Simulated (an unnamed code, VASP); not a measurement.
Two plane-wave programs on Ca2TaO3

```
CELL_PARAMETERS angstrom
2.81537 1.62546 3.02569
-2.81537 1.62546 3.02569
0.00000 -3.25091 3.02569
ATOMIC_POSITIONS crystal
Ca 0.16600 0.16600 0.16600
Ca 0.83400 0.83400 0.83400
Ta 0.50000 0.50000 0.50000
O 0.50000 0.00000 0.50000
O 0.00000 0.50000 0.50000
O 0.50000 0.50000 0.00000
```

Change from the starting cell: species swapped into the Er2Fe3Cu type (R-3m, No. 166).

Alike in both runs: functional PBE; k mesh 12 × 12 × 12; occupations gaussian, width 0.1 eV; no spin polarisation.

The unnamed code relaxed the structure, and its values are those at the end. VASP's run is a single point on that final structure, the one shown.

|  | VASP | unnamed code |
| --- | --- | --- |
| version | VASP 6.6.1 | unnamed code |
| potentials or method | VASP PAW PBE potentials, release 64 (Ca_sv, Ta_pv, O) | scalar-relativistic, plane waves, PAW |
| plane-wave cutoff (eV) | 520 | 420 |
| valence electrons in the cell | 49 | 51 |

|  | VASP | unnamed code | unnamed code less VASP |
| --- | --- | --- | --- |
| gap on the k mesh at the Fermi level (eV) | none | none | - |
| pressure (GPa) | 0.5 | 0.0 | -0.56 |
| rms of the force components (eV/Å) | 0.029 | 0.002 | -0.0269 |

A gap of «none» marks a metal or a gap that the smearing closes. With one functional, cell and mesh, what is left measures potentials, basis and numerics. VASP's potentials hold 49 valence electrons a cell and the unnamed code's 51, so a difference there can come from the potentials and not from the codes.

Spin-orbit coupling is off throughout.

Run times:

|  | unnamed code | VASP |
| --- | --- | --- |
| wall time | 99 s | not given |
| run on | 1 thread | 1 core |
| processor | Intel Xeon at 2.7 GHz | AMD EPYC 9R45 (Zen 5) |
| launch command | `dft run input.yaml --threads 1 --pin off --max-ram 2560MiB --backend cpu --events-out ev --progress --plain --runs-dir out` | `mpirun -np 1 vasp_std > vasp.out` |

Each time is that of a single run on a shared host, so it is rough. The unnamed code's time covers its whole relaxation, of 4 steps. The unnamed code was a development build. These times show the scale of the cost.
